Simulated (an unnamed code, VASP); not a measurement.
## Two plane-wave programs on SnS2

```
Sn S
1.0
     3.62360    0.00000    0.00000
    -1.81180    3.13813    0.00000
     0.00000    0.00000    5.41755
Sn S
1 2
Cartesian
  0.0000 0.0000 0.0000
  0.0000 2.0921 1.4736
  1.8118 1.0460 3.9440
```

Alike in both runs: task single point; functional PBE-based global hybrid with a share of 0.05 of exact exchange; k mesh 4 × 4 × 2; occupations gaussian, width 0.05 eV; no spin polarisation.

|  | VASP | unnamed code |
| --- | --- | --- |
| version | VASP 6.6.1 | unnamed code |
| potentials or method | VASP PAW PBE potentials, release 64 (Sn_d, S) | scalar-relativistic, plane waves, PAW |
| plane-wave cutoff (eV) | 400 | 420 |
| valence electrons in the cell | 26 | 26 |

|  | VASP | unnamed code | unnamed code less VASP |
| --- | --- | --- | --- |
| gap on the k mesh at the Fermi level (eV) | 1.59 | 1.57 | -0.028 |
| least direct gap on the mesh (eV) | 1.88 | 1.82 | -0.053 |
| pressure (GPa) | 6.3 | 6.5 | +0.20 |
| traceless stress, the component that is largest in VASP (GPa) | -0.60 | -0.63 | -0.037 |
| rms of the force components (eV/Å) | 0.083 | 0.082 | -0.0013 |

VASP's potentials were made for PBE, not for PBE-based global hybrid. Atom by atom the forces differ by 0.001 eV/Å (rms over components). The functional is the same, so the differences come from potentials, cutoffs and numerics. The unnamed code's warnings: stress exchange threshold loose, stress scf threshold loose.

The k mesh is coarse, so the values compare programs but aren't converged.

Time and hardware:

- unnamed code: 4.9 s of wall time on 4 threads of an Arm Neoverse V1, started by `dft run input.yaml --threads 4 --pin off --max-ram 8192MiB --backend cpu --events-out ev --progress --plain --runs-dir out`.

Each time is that of a single run on a shared host, so it is rough. A time includes anything else that the run computed. The unnamed code was a development build.
